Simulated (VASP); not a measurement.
# Y (P6_3/mmc) in VASP: a series of runs

Runs on Y. Level: PBE. Tasks: single point.

Program: VASP 6.6.1. These are calculated values, not measurements. Logs are shortened: lines on timing, memory, paths and dates and some standing lists are left out, and cuts for length are marked.

## 1. The cell of the first run

It takes space group P6_3/mmc (No. 194, hexagonal). Conventional cell: a = 2.656 Å, b = 2.656 Å, c = 8.524 Å, α = 90.00°, β = 90.00°, γ = 120.00°. Within 3.5 Å of Y (site symmetry -3m) lie 12 Y at 2.63 to 2.66 Å. Within 3.5 Å of Y (site symmetry -6m2) lie 12 Y at 2.63 to 2.66 Å.

## 2. Single point, PBE

The input, INCAR:

```
ALGO = Normal
EDIFF = 1E-6
ENCUT = 520
GGA = PE
ISIF = 2
ISMEAR = -1
LASPH = True
LCHARG = True
LELF = True
LREAL = False
LVHAR = True
LWAVE = False
NBANDS = 30
NELM = 60
PREC = Accurate
SIGMA = 0.08
```

The input, KPOINTS:

```
k-points
0
Gamma
  10 10 3
```

The input, POSCAR:

```
Y
1.0
    2.6559989219      0.0000000000      0.0000000000
   -1.3279994609      2.3001625388      0.0000000000
    0.0000000000      0.0000000000      8.5239514257
Y
4
Direct
    0.0000000000      0.0000000000      0.0000000000
    0.0000000000      0.0000000000      0.5000000000
    0.3333333333      0.6666666667      0.2500000000
    0.6666666667      0.3333333333      0.7500000000
```

Potentials or basis: VASP PAW PBE potentials, release 64 (Y_sv).

Run with:

```sh
$ cat potpaw_PBE.64/Y_sv/POTCAR > POTCAR
$ mpirun -np 1 vasp_std > vasp.out
```

OUTCAR:

```text
EDIFF = 1E-6
   ENCUT = 520
   GGA = PE
   ISIF = 2
   ISMEAR = -1
   LASPH = True
   LREAL = False
   NELM = 60
   PREC = Accurate

 ion  position               nearest neighbor table
   1  0.000  0.000  0.000-   3 2.63   4 2.63   3 2.63   4 2.63   4 2.63   3 2.63   4 3.73   3 3.73
                             3 3.73   4 3.73   3 3.73   4 3.73   2 4.26   2 4.26
   2  0.000  0.000  0.500-   3 2.63   4 2.63   3 2.63   4 2.63   4 2.63   3 2.63   4 3.73   3 3.73
                             3 3.73   4 3.73   3 3.73   4 3.73   1 4.26   1 4.26
   3  0.333  0.667  0.250-   1 2.63   2 2.63   1 2.63   2 2.63   1 2.63   2 2.63   1 3.73   2 3.73
                             1 3.73   2 3.73   1 3.73   2 3.73
   4  0.667  0.333  0.750-   1 2.63   2 2.63   1 2.63   2 2.63   1 2.63   2 2.63   1 3.73   2 3.73
                             1 3.73   2 3.73   1 3.73   2 3.73

  LATTYP: Found a hexagonal cell.
 ALAT       =     2.6559989219
 C/A-ratio  =     3.2093203636

  Lattice vectors:

 A1 = (   2.6559989219,   0.0000000000,   0.0000000000)
 A2 = (  -1.3279994609,   2.3001625388,   0.0000000000)
 A3 = (   0.0000000000,   0.0000000000,   8.5239514257)

Analysis of symmetry for initial positions (statically):
=====================================================================
 Subroutine PRICEL returns:
 Original cell was already a primitive cell.

 Routine SETGRP: Setting up the symmetry group for a
 hexagonal supercell.

 Subroutine GETGRP returns: Found 24 space group operations
 (whereof 12 operations were pure point group operations)
 out of a pool of 24 trial point group operations.

The static configuration has the point symmetry D_3d.
 The point group associated with its full space group is D_6h.

Analysis of symmetry for dynamics (positions and initial velocities):
=====================================================================
 Subroutine PRICEL returns:
 Original cell was already a primitive cell.

 Routine SETGRP: Setting up the symmetry group for a
 hexagonal supercell.

 Subroutine GETGRP returns: Found 24 space group operations
 (whereof 12 operations were pure point group operations)
 out of a pool of 24 trial point group operations.

The dynamic configuration has the point symmetry D_3d.
 The point group associated with its full space group is D_6h.

 Subroutine INISYM returns: Found 24 space group operations
 (whereof 12 operations are pure point group operations),
 and found     1 'primitive' translations

----------------------------------------------------------------------------------------

                                     Primitive cell

  volume of cell :      52.0748

  direct lattice vectors                    reciprocal lattice vectors
     2.655998922  0.000000000  0.000000000     0.376506177  0.217375943  0.000000000
    -1.327999461  2.300162539  0.000000000     0.000000000  0.434751885  0.000000000
     0.000000000  0.000000000  8.523951426     0.000000000  0.000000000  0.117316483

  length of vectors
     2.655998922  2.655998922  8.523951426     0.434751885  0.434751885  0.117316483

  position of ions in fractional coordinates (direct lattice)
     0.000000000  0.000000000  0.000000000
     0.000000000  0.000000000  0.500000000
     0.333333333  0.666666667  0.250000000
     0.666666667  0.333333333  0.750000000

  ion indices of the primitive-cell ions
   primitive index   ion index
                 1           1
                 2           2
                 3           3
                 4           4

----------------------------------------------------------------------------------------

 KPOINTS: k-points

Automatic generation of k-mesh.
 Grid dimensions read from file:
 generate k-points for:   10   10    3

 Generating k-lattice:

  Cartesian coordinates                     Fractional coordinates (reciprocal lattice)
     0.037650618  0.021737594  0.000000000     0.100000000 -0.000000000  0.000000000
     0.000000000  0.043475189  0.000000000     0.000000000  0.100000000  0.000000000
     0.000000000  0.000000000  0.039105494     0.000000000  0.000000000  0.333333333

  Length of vectors
     0.043475189  0.043475189  0.039105494

  Shift w.r.t. Gamma in fractional coordinates (k-lattice)
     0.000000000  0.000000000  0.000000000

 Subroutine IBZKPT returns following result:
 ===========================================

 Found     28 irreducible k-points:

 Following reciprocal coordinates:
            Coordinates               Weight
  0.000000  0.000000  0.000000      1.000000
  0.100000  0.000000  0.000000      6.000000
  0.200000  0.000000  0.000000      6.000000
  0.300000 -0.000000  0.000000      6.000000
  0.400000 -0.000000  0.000000      6.000000
  0.500000 -0.000000  0.000000      3.000000
[... 16 lines left out ...]
  0.300000  0.100000  0.333333     24.000000
  0.400000  0.100000  0.333333     24.000000
 [... further k-points ...]
   k-points           NKPTS =     28   k-points in BZ     NKDIM =     28   number of bands    NBANDS=     30
   number of dos      NEDOS =    301   number of ions     NIONS =      4
   total plane-waves  NPLWV =  25600
   dimension x,y,z NGX =    20 NGY =   20 NGZ =   64
   dimension x,y,z NGXF=    40 NGYF=   40 NGZF=  128
   ions per type =               4
   NGX,Y,Z   is equivalent  to a cutoff of  12.52, 12.52, 12.48 a.u.
   NGXF,Y,Z  is equivalent  to a cutoff of  25.04, 25.04, 24.96 a.u.
 SYSTEM =  unknown system
   PREC   = accura    normal or accurate (medium, high low for compatibility)
   ISTART =      0    job   : 0-new  1-cont  2-samecut
   ICHARG =      2    charge: 1-file 2-atom 10-const
   ISPIN  =      1    spin polarized calculation?
   LNONCOLLINEAR =      F non collinear calculations
   LSORBIT =      F    spin-orbit coupling
   LASPH  =      T    aspherical Exc in radial PAW
   ENCUT  =  520.0 eV  38.22 Ry    6.18 a.u.   4.94  4.94 15.85*2*pi/ulx,y,z
   NELM   =     60;   NELMIN=  2; NELMDL= -5     # of ELM steps
   EDIFF  = 0.1E-05   stopping-criterion for ELM
   LREAL  =      F    real-space projection
   EDIFFG = 0.1E-04   stopping-criterion for IOM
   NSW    =      0    number of steps for IOM
   IBRION =     -1    ionic relax: 0-MD 1-quasi-New 2-CG
   NFREE  =      0    steps in history (QN), initial steepest desc. (CG)
   ISIF   =      2    stress and relaxation
   ISYM   =      2    0-nonsym 1-usesym 2-fastsym
   POTIM  = 0.5000    time-step for ionic-motion
   TEBEG  =    0.0;   TEEND  =   0.0 temperature during run
   PSTRESS=    0.0 pullay stress
   NELECT =      44.0000    total number of electrons
   NUPDOWN=      -1.0000    fix difference up-down
   EMIN   =  10.00;   EMAX   =-10.00  energy-range for DOS
   EFERMI =   0.00;   METHOD = LEGACY
   ISMEAR =    -1;   SIGMA  =   0.08  broadening in eV -4-tet -1-fermi 0-gaus
   EFERMI_NEDOS =   21; number of points for ismear=-14 and -15
   IALGO  =     38    algorithm
   IMIX   =      4    mixing-type and parameters
     AMIX     =   0.40;   BMIX     =  1.00
     AMIX_MAG =   1.60;   BMIX_MAG =  1.00
  volume/ion in A,a.u.               =      13.02        87.85
  Fermi-wavevector in a.u.,A,eV,Ry     =   1.547687  2.924705 32.590531  2.395336
  Thomas-Fermi vector in A             =   2.652745
   LORBIT       =      0    0 simple, 1 ext, 2 COOP (PROOUT), +10 PAW based schemes
   GGA     = PE    functional components
   LHFCALC =     F    Hartree Fock is set to
   AEXX    =    0.0000 exact exchange contribution
   IVDW    =     0    specifies the selected vdW correction
   LEPSILON=     F    determine dielectric tensor
   LRPA    =     F    only Hartree local field effects (RPA)
 non-spin polarized calculation
  energy-cutoff  :      520.00
  volume of cell :       52.07
 maximum number of plane-waves:      1430
 NGX is ok and might be reduce to    20

 number of electron      44.0000004 magnetization

 Free energy of the ion-electron system (eV)
  ---------------------------------------------------
  ext. energy  EPLUGINS =         0.00000000
  ---------------------------------------------------
  free energy    TOTEN  =        -7.37634150 eV

  energy without entropy =       -7.30064683  energy(sigma->0) =       -7.33849417

 E-fermi :   9.5563     XC(G=0): -13.7985

 val. band max:        9.5457262854   @ k =   0.3000   0.1000   0.0000
 cond. band min:       9.5614146751   @ k =   0.2000   0.2000   0.3333
 fundamental gap:      0.0156883898
 Fermi energy:         9.5563077854

 k-point     1 :       0.0000    0.0000    0.0000
  band No.  band energies     occupation
      1     -34.0858      2.00000
      2     -33.2377      2.00000
      3     -33.1857      2.00000
      4     -32.1555      2.00000
      5     -16.5289      2.00000
      6     -13.5057      2.00000
[... 22 lines left out ...]
     29      12.3449      0.00000
     30      12.4073      0.00000

 k-point     2 :       0.1000    0.0000    0.0000
  band No.  band energies     occupation
      1     -33.9557      2.00000
      2     -33.1326      2.00000
      3     -33.0808      2.00000
      4     -32.0885      2.00000
      5     -16.3603      2.00000
      6     -13.5539      2.00000
[... 22 lines left out ...]
     29      12.4872      0.00000
     30      12.9246      0.00000

 k-point     3 :       0.2000    0.0000    0.0000
  band No.  band energies     occupation
      1     -33.5914      2.00000
      2     -32.8462      2.00000
      3     -32.7950      2.00000
      4     -31.9180      2.00000
      5     -15.8771      2.00000
      6     -13.9399      2.00000
[... 22 lines left out ...]
     29      12.7030      0.00000
     30      13.3901      0.00000

 k-point     4 :       0.3000   -0.0000    0.0000
  band No.  band energies     occupation
      1     -33.0743      2.00000
      2     -32.4662      2.00000
      3     -32.4165      2.00000
      4     -31.7317      2.00000
      5     -15.2690      2.00000
      6     -14.9688      2.00000
[... 616 lines left out ...]
     29      13.0225      0.00000
     30      13.8743      0.00000

 k-point    23 :       0.3000    0.1000    0.3333
  band No.  band energies     occupation
      1     -32.6695      2.00000
      2     -32.4824      2.00000
      3     -31.9406      2.00000
      4     -31.7324      2.00000
      5     -15.4905      2.00000
      6     -15.1970      2.00000
[... 22 lines left out ...]
     29      14.0698      0.00000
     30      15.2099      0.00000

 k-point    24 :       0.4000    0.1000    0.3333
  band No.  band energies     occupation
      1     -32.2676      2.00000
      2     -32.1489      2.00000
      3     -31.8123      2.00000
      4     -31.6871      2.00000
      5     -16.0072      2.00000
      6     -15.8538      2.00000
[... 22 lines left out ...]
     29      15.7456      0.00000
     30      16.8093      0.00000

 [... further k-points ...]

------------------------ aborting loop because EDIFF is reached ----------------------------------------

  FORCE on cell =-STRESS in cart. coord.  units (eV):
  Direction    XX          YY          ZZ          XY          YZ          ZX
  --------------------------------------------------------------------------------------
  -------------------------------------------------------------------------------------
  Total       47.7351784     47.7351784     48.1570477      0.0000000     -0.0000000      0.0000000
  in kB     1468.6616204   1468.6616205   1481.6412135      0.0000000     -0.0000000      0.0000000
  external PRESSURE =    1472.9881515 kB  Pullay stress =       0.0000000 kB

 VOLUME and BASIS-vectors are now :
 -----------------------------------------------------------------------------
  energy-cutoff  :      520.00
  volume of cell :       52.07
      direct lattice vectors                 reciprocal lattice vectors
     2.655998922  0.000000000  0.000000000     0.376506177  0.217375943  0.000000000
    -1.327999461  2.300162539  0.000000000     0.000000000  0.434751885  0.000000000
     0.000000000  0.000000000  8.523951426     0.000000000  0.000000000  0.117316483

 POSITION                                       TOTAL-FORCE (eV/Angst)
 -----------------------------------------------------------------------------------
      0.00000      0.00000      0.00000         0.000000      0.000000     -0.000000
      0.00000      0.00000      4.26198        -0.000000      0.000000     -0.000000
     -0.00000      1.53344      2.13099         0.000000     -0.000000     -0.000000
      1.32800      0.76672      6.39296        -0.000000      0.000000      0.000000
 -----------------------------------------------------------------------------------
    total drift:                                0.000000     -0.000000      0.000000

  FREE ENERGIE OF THE ION-ELECTRON SYSTEM (eV)
  ---------------------------------------------------
  free  energy   TOTEN  =        -7.3763415013 eV

  energy  without entropy=       -7.3006468333  energy(sigma->0) =       -7.33849417
```

Wall time 63 s (1 thread of AMD EPYC 9755, shared host); peak memory 0.16 GiB.

What came out:

```
Free energy            : -7.3763 eV
Pressure               : 147.3 GPa
Band gap on the k mesh : zero (bands 22 and 23 overlap by 2.11 eV)
```

Caveat: the cell stands under pressure.

(Part 1 of 2 ends here.)

The gap in the log of VASP goes by the Fermi energy; the results here count the filled bands.